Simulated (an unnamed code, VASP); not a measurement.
# Two plane-wave programs on SnTe

The input INCAR:

```
SYSTEM = SnTe
ALGO = Normal ; EDIFF = 1E-7
ENCUT = 520 ; ISIF = 2
ISMEAR = 0 ; LASPH = .True.
LCHARG = .False. ; LREAL = .False.
LWAVE = .False. ; NBANDS = 17
NELM = 60 ; PREC = Accurate
SIGMA = 0.15
```

File KPOINTS:

```
k-points
0
Gamma
  12 12 12
  0 0 0
```

POSCAR

```
SnTe
1.0
    4.1975525000      0.0000000000      0.0000000000
    0.0000000000      3.9047000000      0.0000000000
    0.0000000000      0.0000000000      3.9047000000
Sn Te
1 1
Direct
    0.0000000000      0.0000000000      0.0000000000
    0.5000000000      0.5000000000      0.5000000000
```

Input for the unnamed code:

```yaml
crystal:
  lattice:
    - [4.1975525, 0.0, 0.0]
    - [0.0, 3.9047, 0.0]
    - [0.0, 0.0, 3.9047]
  atoms:
    - { symbol: Sn, position: [0.0, 0.0, 0.0] }
    - { symbol: Te, position: [0.5, 0.5, 0.5] }
basis:
  ecutwfc: 420
kpoints:
  mp_grid: { grid: [12, 12, 12] }
hamiltonian:
  xc: lda
scf:
  occupations: { method: gaussian, width: 0.15 }
output:
  forces: true
  stress: true
  eigenvalues: true
```

Change from the starting cell: strain +0.0750 x Voigt [1, 0, 0, 0, 0, 0], atoms carried along.

Alike in both runs: task single point; functional LDA; k mesh 12 × 12 × 12; occupations gaussian, width 0.15 eV; no spin polarisation.

|  | VASP | unnamed code |
| --- | --- | --- |
| version | VASP 6.6.1 | unnamed code |
| potentials or method | VASP PAW LDA potentials, release 64 (Sn_d, Te) | scalar-relativistic, plane waves, PAW |
| plane-wave cutoff (eV) | 520 | 420 |
| valence electrons in the cell | 20 | 30 |

|  | VASP | unnamed code | unnamed code less VASP |
| --- | --- | --- | --- |
| gap on the k mesh at the Fermi level (eV) | none | none | - |
| pressure (GPa) | -6.1 | -6.1 | +0.01 |
| traceless stress, the component that is largest in VASP (GPa) | -1.40 | -1.40 | +0.004 |

LDA's correlation is that of Perdew and Zunger in VASP and of Perdew and Wang (1992) in the unnamed code. A gap of «none» marks a metal or a gap that the smearing closes. VASP's potentials hold 20 valence electrons a cell and the unnamed code's 30, so a difference there can come from the potentials and not from the codes.

Spin-orbit coupling is off throughout.
